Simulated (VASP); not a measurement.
Input of a VASP 6.6.1 run:

The input INCAR:

```
PREC = Accurate
ENCUT = 400
EDIFF = 1E-8
ISMEAR = -1
SIGMA = 0.05
LREAL = F
LASPH = T
NELM = 120
ALGO = Normal
ISIF = 2
LWAVE = F
LCHARG = F
GGA = PS
IVDW = 13
LEFG = T
NBANDS = 20
GGA_COMPAT = F
```

KPOINTS

```
regular mesh
0
Gamma
  11 11 11
```

Contents of POSCAR:

```
Nb
1.0
    0.0000000000      2.8296800281      2.8296800281
    2.8296800281      0.0000000000      2.8296800281
    2.8296800281      2.8296800281      0.0000000000
Nb
2
Direct
   -0.1250000000     -0.1250000000     -0.1250000000
    0.1250000000      0.1250000000      0.1250000000
```

Potentials or basis: VASP PAW PBE potentials, release 64 (Nb_sv).

The run is started by

```console
$ cat potpaw_PBE.64/Nb_sv/POTCAR > POTCAR
$ mpirun -np 1 vasp_std > vasp.out
```

Task: Predict the dispersion energy per atom.

Result: -0.156 eV.

Task: What does it give for the band gap on the k mesh?

Result: Zero (bands 13 and 14 overlap by 1.66 eV).

Task: Estimate the pressure.

Result: 5.5 GPa.

Caveat: the cell stands under pressure; the PAW data sets were made with another functional, which shifts forces and pressure a little.

Run time: the VASP run behind this (2 atoms in its input) took 39 s on one MPI rank of Intel Xeon (Emerald Rapids). The host was shared, so the time is rough.
